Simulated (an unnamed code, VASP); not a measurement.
## Ni: VASP beside the unnamed code

```
CELL_PARAMETERS angstrom
-1.53378 1.38771 1.38771
1.38771 -1.53378 1.38771
1.38771 1.38771 -1.53378
ATOMIC_POSITIONS crystal
Ni 0.00000 0.00000 0.00000
```

Alike in both runs: task single point; functional PBEsol; k mesh 26 × 26 × 26; occupations gaussian, width 0.15 eV; collinear spin.

|  | VASP | unnamed code |
| --- | --- | --- |
| version | VASP 6.6.1 | unnamed code |
| potentials or method | VASP PAW PBE potentials, release 64 (Ni) | scalar-relativistic, plane waves, PAW |
| plane-wave cutoff (eV) | 520 | 420 |
| valence electrons in the cell | 10 | 18 |

```csv
,VASP,unnamed code,unnamed code less VASP
gap on the k mesh at the Fermi level (eV),none,none,-
pressure (GPa),5.2,5.4,+0.21
"traceless stress, the component that is largest in VASP (GPa)",22.08,22.45,+0.368
net moment per atom (μB),0.49,0.50,+0.015
size of the moment on the site where the two differ most (μB),0.49,0.52,+0.032
```

VASP's potentials were made for PBE, not for PBEsol. Site moments also hang on the region over which each program counts them. A gap of «none» marks a metal or a gap that the smearing closes. With one functional, cell and mesh, what is left measures potentials, basis and numerics. VASP's potentials hold 10 valence electrons a cell and the unnamed code's 18, so a difference there can come from the potentials and not from the codes.

How long it took:

- unnamed code: 68 s of wall time on 1 thread of an Intel Xeon Platinum 8259CL (Skylake/Cascade Lake), started by `dft run input.yaml --threads 1 --pin off --max-ram 2560MiB --backend cpu --events-out ev --progress --plain --runs-dir out`.

Each run was timed once on a shared host, so it is rough. A time includes anything else that the run computed. The unnamed code was a development build. These times show the scale of the cost.
